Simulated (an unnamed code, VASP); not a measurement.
## One calculation of MgO, two programs

INCAR

```
  PREC = Accurate
  ENCUT = 520
  EDIFF = 1E-7
  ISMEAR = 0
  SIGMA = 0.05
  LREAL = False
  LASPH = True
  NELM = 100
  ALGO = Normal
  ISIF = 2
  LWAVE = False
  LCHARG = True
  GGA = CA
  LELF = True
  LVHAR = True
  NBANDS = 36
```

KPOINTS

```
Automatic mesh
0
Gamma
  4 4 4
```

The input POSCAR:

```
MgO
1.0
    5.5230736673      0.0000000000      0.0000000000
    0.0000000000      5.5230736673      0.0000000000
    0.0000000000      0.0000000000      5.5230736673
Mg O
6 6
Direct
    0.2500000000     -0.0130995986      0.5000000000
    0.0000000000      0.5130995986      0.2500000000
    0.5000000000      0.7500000000      0.0000000000
    0.7500000000     -0.0130995986      0.5000000000
    0.0000000000      0.5130995986      0.7500000000
    0.5000000000      0.2500000000      0.0000000000
    0.2500000000      0.5028997062      0.0000000000
    0.5000000000     -0.0028997062      0.2500000000
    0.0000000000      0.7500000000      0.5000000000
    0.7500000000      0.5028997062      0.0000000000
    0.5000000000     -0.0028997062      0.7500000000
    0.0000000000      0.2500000000      0.5000000000
```

Input for the unnamed code:

```yaml
crystal:
  lattice:
    - [5.5230736673, 0.0, 0.0]
    - [0.0, 5.5230736673, 0.0]
    - [0.0, 0.0, 5.5230736673]
  atoms:
    - { symbol: Mg, position: [0.25, -0.0130995986, 0.5] }
    - { symbol: Mg, position: [0.0, 0.5130995986, 0.25] }
    - { symbol: Mg, position: [0.5, 0.75, 0.0] }
    - { symbol: Mg, position: [0.75, -0.0130995986, 0.5] }
    - { symbol: Mg, position: [0.0, 0.5130995986, 0.75] }
    - { symbol: Mg, position: [0.5, 0.25, 0.0] }
    - { symbol: O, position: [0.25, 0.5028997062, 0.0] }
    - { symbol: O, position: [0.5, -0.0028997062, 0.25] }
    - { symbol: O, position: [0.0, 0.75, 0.5] }
    - { symbol: O, position: [0.75, 0.5028997062, 0.0] }
    - { symbol: O, position: [0.5, -0.0028997062, 0.75] }
    - { symbol: O, position: [0.0, 0.25, 0.5] }
basis:
  ecutwfc: 520.0
kpoints:
  mp_grid: { grid: [4, 4, 4] }
hamiltonian:
  xc: lda
  pseudopotentials: { kind: paw, paw: { folder: soft_1 } }
scf:
  occupations: { method: gaussian, width: 0.05 }
output:
  forces: true
  stress: true
  eigenvalues: true
```

Change from the starting cell: mode 14 frozen in at -0.058 Å and mode 24 at -0.029 Å (largest displacements).

Alike in both runs: task single point; functional LDA; k mesh 4 × 4 × 4; occupations gaussian, width 0.05 eV; no spin polarisation.

|  | VASP | unnamed code |
| --- | --- | --- |
| version | VASP 6.6.1 | unnamed code |
| potentials or method | VASP PAW LDA potentials, release 64 (Mg, O), cutoff 520 eV | scalar-relativistic, plane waves, PAW |
| valence electrons in the cell | 48 | 96 |

The unnamed code gave:

| Property | Result |
| --- | --- |
| gap on the k mesh at the Fermi level (eV) | 2.81 |
| least direct gap on the mesh (eV) | 2.82 |
| pressure (GPa) | 0.2 |
| traceless stress, the component that is largest in VASP (GPa) | -0.06 |
| rms of the force components (eV/Å) | 0.357 |

Question: Which values does VASP return?

Answer: gap on the k mesh at the Fermi level (eV): 2.80; least direct gap on the mesh (eV): 2.81; pressure (GPa): -0.5; traceless stress, the component that is largest in VASP (GPa): -0.06; rms of the force components (eV/Å): 0.365.

LDA's correlation is that of Perdew and Zunger in VASP and of Perdew and Wang (1992) in the unnamed code. Atom by atom the forces differ by 0.008 eV/Å (rms over components). VASP's potentials hold 48 valence electrons a cell and the unnamed code's 96, so a difference there can come from the potentials and not from the codes.

Time and hardware:

- unnamed code: 5.8 s of wall time on 4 threads of an Arm Neoverse V1, started by `dft run input.yaml --threads 4 --pin off --max-ram 8192MiB --backend cpu --events-out ev --progress --plain --runs-dir out`.

Each run was timed once on a shared host, so it is rough. A run may also have computed things that aren't shown. The unnamed code was a development build.
